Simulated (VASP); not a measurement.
# Fe2Pt (P-3m1) in VASP: single point with PBEsol

Aim: the single point of Fe2Pt with PBEsol.

Everything below comes from runs of VASP 6.6.1. Logs are shortened: lines on timing, memory, paths and dates and some standing lists are left out, and cuts for length are marked.

## Step 1: The cell of the first run

It takes space group P-3m1 (No. 164, trigonal). Conventional cell: a = 2.715 Å, b = 2.715 Å, c = 6.116 Å, α = 90.00°, β = 90.00°, γ = 120.00°. Fe (site symmetry 3m) has 9 Fe at 2.42 to 2.71 Å and 3 Pt at 2.65 Å within 3.2 Å. Within 3.5 Å of Pt (site symmetry -3m) lie 6 Fe at 2.65 Å and 6 Pt at 2.71 Å.

## Step 2: Single point, PBEsol, collinear spin, ferromagnetic start

INCAR reads:

```
ALGO = Normal ; EDIFF = 1E-6
ENCUT = 520 ; GGA = PS
ISIF = 2 ; ISMEAR = 0
ISPIN = 2 ; LASPH = T
LCHARG = F ; LMAXMIX = 4
LORBIT = 11 ; LREAL = F
LWAVE = F ; MAGMOM = 4 4 0
NBANDS = 24 ; NELM = 150
PREC = Accurate ; SIGMA = 0.1
```

KPOINTS reads:

```
k-points
0
Gamma
  18 18 8
```

POSCAR reads:

```
Fe2Pt
1.0
    2.7147541187      0.0000000000      0.0000000000
   -1.3573770594      2.3510460318      0.0000000000
    0.0000000000      0.0000000000      6.1160506053
Fe Pt
2 1
Direct
    0.3333333333      0.6666666667      0.6505705072
    0.6666666667      0.3333333333      0.3494294928
    0.0000000000      0.0000000000      0.0000000000
```

Potentials or basis: VASP PAW PBE potentials, release 64 (Fe, Pt).

Command:

```
cat potpaw_PBE.64/Fe/POTCAR potpaw_PBE.64/Pt/POTCAR > POTCAR
mpirun -np 1 vasp_std > vasp.out
```

OUTCAR:

```text
EDIFF = 1E-6
   ENCUT = 520
   GGA = PS
   ISIF = 2
   ISMEAR = 0
   ISPIN = 2
   LASPH = T
   LORBIT = 11
   LREAL = F
   NELM = 150
   PREC = Accurate

 ion  position               nearest neighbor table
   1  0.333  0.667  0.651-   2 2.42   2 2.42   2 2.42   3 2.65   3 2.65   3 2.65
   2  0.667  0.333  0.349-   1 2.42   1 2.42   1 2.42   3 2.65   3 2.65   3 2.65
   3  0.000  0.000  0.000-   1 2.65   2 2.65   2 2.65   1 2.65   2 2.65   1 2.65

  LATTYP: Found a hexagonal cell.
 ALAT       =     2.7147541187
 C/A-ratio  =     2.2528930201

  Lattice vectors:

 A1 = (   2.7147541187,   0.0000000000,   0.0000000000)
 A2 = (  -1.3573770594,   2.3510460318,   0.0000000000)
 A3 = (   0.0000000000,   0.0000000000,   6.1160506053)

Analysis of symmetry for initial positions (statically):
=====================================================================
 Subroutine PRICEL returns:
 Original cell was already a primitive cell.

 Routine SETGRP: Setting up the symmetry group for a
 hexagonal supercell.

 Subroutine GETGRP returns: Found 12 space group operations
 (whereof 12 operations were pure point group operations)
 out of a pool of 24 trial point group operations.

The static configuration has the point symmetry D_3d.

Analysis of symmetry for dynamics (positions and initial velocities):
=====================================================================
 Subroutine PRICEL returns:
 Original cell was already a primitive cell.

 Routine SETGRP: Setting up the symmetry group for a
 hexagonal supercell.

 Subroutine GETGRP returns: Found 12 space group operations
 (whereof 12 operations were pure point group operations)
 out of a pool of 24 trial point group operations.

The dynamic configuration has the point symmetry D_3d.

Analysis of structural, dynamic, and magnetic symmetry:
=====================================================================
 Subroutine PRICEL returns:
 Original cell was already a primitive cell.

 Routine SETGRP: Setting up the symmetry group for a
 hexagonal supercell.

 Subroutine GETGRP returns: Found 12 space group operations
 (whereof 12 operations were pure point group operations)
 out of a pool of 24 trial point group operations.

The overall configuration has the point symmetry D_3d.

 Subroutine INISYM returns: Found 12 space group operations
 (whereof 12 operations are pure point group operations),
 and found     1 'primitive' translations

----------------------------------------------------------------------------------------

                                     Primitive cell

  volume of cell :      39.0358

  direct lattice vectors                    reciprocal lattice vectors
     2.714754119  0.000000000  0.000000000     0.368357485  0.212671293  0.000000000
    -1.357377059  2.351046032  0.000000000     0.000000000  0.425342586  0.000000000
     0.000000000  0.000000000  6.116050605     0.000000000  0.000000000  0.163504206

  length of vectors
     2.714754119  2.714754119  6.116050605     0.425342586  0.425342586  0.163504206

  position of ions in fractional coordinates (direct lattice)
     0.333333333  0.666666667  0.650570507
     0.666666667  0.333333333  0.349429493
     0.000000000  0.000000000  0.000000000

  ion indices of the primitive-cell ions
   primitive index   ion index
                 1           1
                 2           2
                 3           3

----------------------------------------------------------------------------------------

 KPOINTS: k-points

Automatic generation of k-mesh.
 Grid dimensions read from file:
 generate k-points for:   18   18    8

 Generating k-lattice:

  Cartesian coordinates                     Fractional coordinates (reciprocal lattice)
     0.020464305  0.011815072  0.000000000     0.055555556  0.000000000  0.000000000
     0.000000000  0.023630144  0.000000000     0.000000000  0.055555556  0.000000000
     0.000000000  0.000000000  0.020438026     0.000000000  0.000000000  0.125000000

  Length of vectors
     0.023630144  0.023630144  0.020438026

  Shift w.r.t. Gamma in fractional coordinates (k-lattice)
     0.000000000  0.000000000  0.000000000

 Subroutine IBZKPT returns following result:
 ===========================================

 Found    266 irreducible k-points:

 Following reciprocal coordinates:
            Coordinates               Weight
  0.000000  0.000000  0.000000      1.000000
  0.055556  0.000000  0.000000      6.000000
  0.111111  0.000000  0.000000      6.000000
  0.166667  0.000000  0.000000      6.000000
  0.222222  0.000000  0.000000      6.000000
  0.277778 -0.000000  0.000000      6.000000
[... 16 lines left out ...]
  0.333333  0.111111  0.000000     12.000000
  0.388889  0.111111  0.000000     12.000000
 [... further k-points ...]
   k-points           NKPTS =    266   k-points in BZ     NKDIM =    266   number of bands    NBANDS=     24
   number of dos      NEDOS =    301   number of ions     NIONS =      3
   total plane-waves  NPLWV =  19200
   dimension x,y,z NGX =    20 NGY =   20 NGZ =   48
   dimension x,y,z NGXF=    40 NGYF=   40 NGZF=   96
   ions per type =               2   1
   NGX,Y,Z   is equivalent  to a cutoff of  12.25, 12.25, 13.05 a.u.
   NGXF,Y,Z  is equivalent  to a cutoff of  24.50, 24.50, 26.09 a.u.
 SYSTEM =  unknown system
   PREC   = accura    normal or accurate (medium, high low for compatibility)
   ISTART =      0    job   : 0-new  1-cont  2-samecut
   ICHARG =      2    charge: 1-file 2-atom 10-const
   ISPIN  =      2    spin polarized calculation?
   LNONCOLLINEAR =      F non collinear calculations
   LSORBIT =      F    spin-orbit coupling
   LASPH  =      T    aspherical Exc in radial PAW
   ENCUT  =  520.0 eV  38.22 Ry    6.18 a.u.   5.05  5.05 11.37*2*pi/ulx,y,z
   NELM   =    150;   NELMIN=  2; NELMDL= -5     # of ELM steps
   EDIFF  = 0.1E-05   stopping-criterion for ELM
   LREAL  =      F    real-space projection
   EDIFFG = 0.1E-04   stopping-criterion for IOM
   NSW    =      0    number of steps for IOM
   IBRION =     -1    ionic relax: 0-MD 1-quasi-New 2-CG
   NFREE  =      0    steps in history (QN), initial steepest desc. (CG)
   ISIF   =      2    stress and relaxation
   ISYM   =      2    0-nonsym 1-usesym 2-fastsym
   POTIM  = 0.5000    time-step for ionic-motion
   TEBEG  =    0.0;   TEEND  =   0.0 temperature during run
   PSTRESS=    0.0 pullay stress
   NELECT =      26.0000    total number of electrons
   NUPDOWN=      -1.0000    fix difference up-down
   EMIN   =  10.00;   EMAX   =-10.00  energy-range for DOS
   EFERMI =   0.00;   METHOD = LEGACY
   ISMEAR =     0;   SIGMA  =   0.10  broadening in eV -4-tet -1-fermi 0-gaus
   EFERMI_NEDOS =   21; number of points for ismear=-14 and -15
   IALGO  =     38    algorithm
   IMIX   =      4    mixing-type and parameters
     AMIX     =   0.40;   BMIX     =  1.00
     AMIX_MAG =   1.60;   BMIX_MAG =  1.00
  volume/ion in A,a.u.               =      13.01        87.81
  Fermi-wavevector in a.u.,A,eV,Ry     =   1.429700  2.701742 27.810897  2.044043
  Thomas-Fermi vector in A             =   2.549626
   LORBIT       =     11    0 simple, 1 ext, 2 COOP (PROOUT), +10 PAW based schemes
   GGA     = PS    functional components
   LHFCALC =     F    Hartree Fock is set to
   AEXX    =    0.0000 exact exchange contribution
   IVDW    =     0    specifies the selected vdW correction
   LEPSILON=     F    determine dielectric tensor
   LRPA    =     F    only Hartree local field effects (RPA)
 spin polarized calculation
 Gauss-broadening in eV      SIGMA  =   0.10
  energy-cutoff  :      520.00
  volume of cell :       39.04
 maximum number of plane-waves:      1068
   NGX = 11   NGY = 11   NGZ = 23

 number of electron      26.0000000 magnetization       5.8072932

 Free energy of the ion-electron system (eV)
  ---------------------------------------------------
  ext. energy  EPLUGINS =         0.00000000
  ---------------------------------------------------
  free energy    TOTEN  =       -24.72845011 eV

  energy without entropy =      -24.71218236  energy(sigma->0) =      -24.72031623

 E-fermi :   7.8748     XC(G=0): -13.1969

 val. band max:        7.8735282386   @ k =  -0.1667  -0.4444   0.2500
 cond. band min:       7.8771902347   @ k =   0.2222   0.0000   0.3750
 fundamental gap:      0.0036619961
 Fermi energy:         7.8748146586

 spin component 1

 k-point     1 :       0.0000    0.0000    0.0000
  band No.  band energies     occupation
      1      -1.9138      1.00000
      2       0.7695      1.00000
      3       2.5083      1.00000
      4       3.8026      1.00000
      5       3.8026      1.00000
      6       4.7215      1.00000
[... 16 lines left out ...]
     23      27.0398      0.00000
     24      28.2701      0.00000
[... 598 lines left out ...]
      2       1.7251      1.00000
      3       2.8117      1.00000
      4       3.4197      1.00000
      5       3.8149      1.00000
      6       4.2059      1.00000
[... 16 lines left out ...]
     23      21.8997      0.00000
     24      22.2955      0.00000

 [... further k-points ...]

 spin component 2

 k-point     1 :       0.0000    0.0000    0.0000
  band No.  band energies     occupation
      1      -1.7237      1.00000
      2       1.0789      1.00000
      3       3.4239      1.00000
      4       4.0962      1.00000
      5       4.0962      1.00000
      6       5.1305      1.00000
[... 16 lines left out ...]
     23      27.0244      0.00000
     24      28.8847      0.00000
[... 598 lines left out ...]
      2       2.1826      1.00000
      3       3.5016      1.00000
      4       4.6049      1.00000
      5       4.9312      1.00000
      6       5.5542      1.00000
[... 16 lines left out ...]
     23      22.4657      0.00000
     24      22.8883      0.00000

 [... further k-points ...]

------------------------ aborting loop because EDIFF is reached ----------------------------------------

  FORCE on cell =-STRESS in cart. coord.  units (eV):
  Direction    XX          YY          ZZ          XY          YZ          ZX
  --------------------------------------------------------------------------------------
  -------------------------------------------------------------------------------------
  Total       -0.0696427     -0.0696427     -0.0603821      0.0000000      0.0000000      0.0000000
  in kB       -2.8584025     -2.8584025     -2.4783127      0.0000000      0.0000000      0.0000000
  external PRESSURE =      -2.7317059 kB  Pullay stress =       0.0000000 kB

 VOLUME and BASIS-vectors are now :
 -----------------------------------------------------------------------------
  energy-cutoff  :      520.00
  volume of cell :       39.04
      direct lattice vectors                 reciprocal lattice vectors
     2.714754119  0.000000000  0.000000000     0.368357485  0.212671293  0.000000000
    -1.357377059  2.351046032  0.000000000     0.000000000  0.425342586  0.000000000
     0.000000000  0.000000000  6.116050605     0.000000000  0.000000000  0.163504206

 POSITION                                       TOTAL-FORCE (eV/Angst)
 -----------------------------------------------------------------------------------
     -0.00000      1.56736      3.97892        -0.000000      0.000000     -0.018695
      1.35738      0.78368      2.13713         0.000000     -0.000000      0.018695
      0.00000      0.00000      0.00000         0.000000      0.000000      0.000000
 -----------------------------------------------------------------------------------
    total drift:                               -0.000000     -0.000000      0.000000

  FREE ENERGIE OF THE ION-ELECTRON SYSTEM (eV)
  ---------------------------------------------------
  free  energy   TOTEN  =       -24.7284501085 eV

  energy  without entropy=      -24.7121823558  energy(sigma->0) =      -24.72031623

 total charge

# of ion       s       p       d       tot
------------------------------------------
    1        0.463   0.491   6.185   7.139
    2        0.463   0.491   6.185   7.139
    3        0.711   0.697   8.052   9.460
--------------------------------------------------
tot          1.637   1.680  20.422  23.739

 magnetization (x)

# of ion       s       p       d       tot
------------------------------------------
    1       -0.010  -0.025   2.759   2.724
    2       -0.010  -0.025   2.759   2.724
    3       -0.013  -0.034   0.337   0.289
--------------------------------------------------
tot         -0.033  -0.084   5.855   5.738
```

Wall time 9 min (1 thread of Intel Xeon (Emerald Rapids), shared host); peak memory 0.47 GiB.

Results:

```
Free energy                                           : -24.7285 eV
Pressure                                              : -0.3 GPa
Largest force                                         : 0.019 eV/Å
Net moment                                            : 5.81 μB per cell
Site moments                                          : Fe +2.72; Pt +0.29 μB
Valence electrons inside the program's atomic spheres : Fe 7.14; Pt 9.46
```

Forces on the atoms (eV/Å):
```
Fe   0.000  0.000 -0.019
Fe   0.000  0.000  0.019
Pt   0.000  0.000  0.000
```

Levels at points of the mesh, in eV from the Fermi level:
Spin up:
| k point | band 12 | band 13 | band 14 | band 15 | band 16 | band 17 | band 18 | band 19 | band 20 | band 21 |
| --- | --- | --- | --- | --- | --- | --- | --- | --- | --- | --- |
| (0.00, 0.00, 0.00) | -1.98 | -1.73 | -1.73 | -1.16 | -1.16 | -1.09 | -1.09 | 11.21 | 12.06 | 15.25 |
| (0.50, 0.00, 0.00) | -1.13 | -0.57 | -0.34 | 0.11 | 1.08 | 1.93 | 2.07 | 6.18 | 6.61 | 9.36 |
| (0.00, 0.00, 0.50) | -1.95 | -1.95 | -1.88 | -1.88 | -0.39 | -0.39 | 0.36 | 6.91 | 15.15 | 16.46 |
| (0.50, 0.00, 0.50) | -1.17 | -0.88 | -0.86 | -0.69 | 0.06 | 1.68 | 2.77 | 5.43 | 9.26 | 11.06 |
Spin down:
```
           k point  band 8  band 9  band 10  band 11  band 12  band 13
(0.00, 0.00, 0.00)   -1.86   -1.07    -0.22    -0.22     0.15     0.15
(0.50, 0.00, 0.00)   -1.46   -0.41     0.01     0.27     1.79     1.82
(0.00, 0.00, 0.50)   -1.72   -0.43    -0.43    -0.21    -0.01    -0.01
(0.50, 0.00, 0.50)   -0.68   -0.21     0.10     0.29     0.39     1.42
```

Caveat: the PAW data sets were made with another functional, which shifts forces and pressure a little; spin-orbit coupling is left out, which moves the levels of the heavy elements.
